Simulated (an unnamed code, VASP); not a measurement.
**One calculation of ScS6, two programs**

Contents of INCAR:

```
SYSTEM = ScS6
PREC = Accurate
ENCUT = 500
EDIFF = 1E-7
ISMEAR = 0
SIGMA = 0.1
LREAL = .False.
LASPH = .True.
NELM = 120
ALGO = Normal
ISIF = 3
LWAVE = .False.
LCHARG = .False.
GGA = PE
IBRION = 2
NSW = 90
EDIFFG = -0.04
GGA_COMPAT = .False.
NELMIN = 4
```

KPOINTS

```
Automatic mesh
0
Gamma
  4 4 4
  0 0 0
```

Contents of POSCAR:

```
ScS6
1.0
    0.0000000000      5.1306038400      5.1306038400
    5.1306038400      0.0000000000      5.1306038400
    5.1306038400      5.1306038400      0.0000000000
Sc S
1 6
Direct
    0.0000000000      0.0000000000      0.0000000000
    0.7500000000      0.2500000000      0.2500000000
    0.2500000000      0.7500000000      0.7500000000
    0.2500000000      0.7500000000      0.2500000000
    0.7500000000      0.2500000000      0.7500000000
    0.2500000000      0.2500000000      0.7500000000
    0.7500000000      0.7500000000      0.2500000000
```

Input for the unnamed code:

```yaml
crystal:
  lattice:
    - [0.0, 5.13060384, 5.13060384]
    - [5.13060384, 0.0, 5.13060384]
    - [5.13060384, 5.13060384, 0.0]
  atoms:
    - { symbol: Sc, position: [0.0, 0.0, 0.0] }
    - { symbol: S, position: [0.75, 0.25, 0.25] }
    - { symbol: S, position: [0.25, 0.75, 0.75] }
    - { symbol: S, position: [0.25, 0.75, 0.25] }
    - { symbol: S, position: [0.75, 0.25, 0.75] }
    - { symbol: S, position: [0.25, 0.25, 0.75] }
    - { symbol: S, position: [0.75, 0.75, 0.25] }
basis:
  ecutwfc: 420
kpoints:
  mp_grid: { grid: [4, 4, 4] }
hamiltonian:
  xc: pbe
scf:
  occupations: { method: gaussian, width: 0.1 }
  lower_state_search: "off"
output:
  forces: true
  stress: true
  eigenvalues: true
relax:
  adjacent_minimum: "off"
  f_tol: 0.04
  max_steps: 70
  cell: { stress_tol: 0.4 }
```

Change from the starting cell: ordered vacancies on the cation sites of rhenium trioxide (Fm-3m, No. 225).

Alike in both runs: task relaxation of cell and atoms; functional PBE; k mesh 4 × 4 × 4; occupations gaussian, width 0.1 eV; no spin polarisation.

```csv
,VASP,unnamed code
version,VASP 6.6.1,unnamed code
potentials or method,"VASP PAW PBE potentials, release 64 (Sc_sv, S)","scalar-relativistic, plane waves, PAW"
plane-wave cutoff (eV),500,420
valence electrons in the cell,47,47
```

```csv
,VASP,unnamed code,unnamed code less VASP
"gap on the k mesh at the Fermi level, each at its own relaxed structure (eV)",none,none,-
relaxed volume (Å³/atom),24.13,24.16,+0.033
relaxed length of the cell vector where the two differ most in proportion (Å),6.204,6.207,+0.0028
```

A gap of «none» marks a metal or a gap that the smearing closes.

Noted on VASP's run: the volume moved by over 15 %.

Cost of the runs:

- unnamed code: 33 s of wall time on 1 thread of an Arm Neoverse V1, started by `dft run input.yaml --threads 1 --pin off --max-ram 2048MiB --backend cpu --events-out ev --progress --plain --runs-dir out`.

Each time is that of a single run on a shared host, so it is rough. The unnamed code's time covers its whole relaxation, of 7 steps. The unnamed code was a development build. These times show the scale of the cost.
